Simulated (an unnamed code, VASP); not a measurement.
## Two plane-wave programs on CoPtO2

```xyz
4
Lattice="1.4472 0.8356 5.9874 -1.4472 0.8356 5.9874 0.0000 -1.6711 5.9874" Properties=species:S:1:pos:R:3 pbc="T T T"
Co    0.0000    0.0000    8.9810
Pt    0.0000    0.0000    0.0000
O     0.0000    0.0000   15.9461
O     0.0000    0.0000    2.0160
```

Change from the starting cell: strain +0.030 along x and y, +0.015 along z, atoms carried along.

Alike in both runs: task single point; functional PBEsol; k mesh 18 × 18 × 18; occupations gaussian, width 0.15 eV; no spin polarisation.

|  | VASP | unnamed code |
| --- | --- | --- |
| version | VASP 6.6.1 | unnamed code |
| potentials or method | VASP PAW PBE potentials, release 64 (Co, Pt, O) | scalar-relativistic, plane waves, PAW |
| plane-wave cutoff (eV) | 520 | 420 |
| valence electrons in the cell | 31 | 47 |

```csv
,VASP,unnamed code,unnamed code less VASP
gap on the k mesh at the Fermi level (eV),none,none,-
pressure (GPa),-16.2,-16.3,-0.09
"traceless stress, the component that is largest in VASP (GPa)",0.35,-0.04,-0.387
rms of the force components (eV/Å),0.105,0.104,-0.0007
```

VASP's potentials were made for PBE, not for PBEsol. Atom by atom the forces differ by 0.001 eV/Å (rms over components). A gap of «none» marks a metal or a gap that the smearing closes. VASP's potentials hold 31 valence electrons a cell and the unnamed code's 47, so a difference there can come from the potentials and not from the codes.

Neither program's run includes spin-orbit coupling.

How long it took:

|  | VASP | unnamed code |
| --- | --- | --- |
| wall time | not given | 13 s |
| run on | 1 core | 2 threads |
| processor | Intel Xeon 6975P-C (Granite Rapids) | Intel Xeon 6975P-C (Granite Rapids) |
| launch command | `mpirun -np 1 vasp_std > vasp.out` | `dft run input.yaml --threads 2 --pin off --max-ram 5120MiB --backend cpu --events-out ev --progress --plain --runs-dir out` |

Each run was timed once on a host shared with other jobs, which can slow it. A time includes anything else that the run computed. The unnamed code was a development build. These times show the scale of the cost.
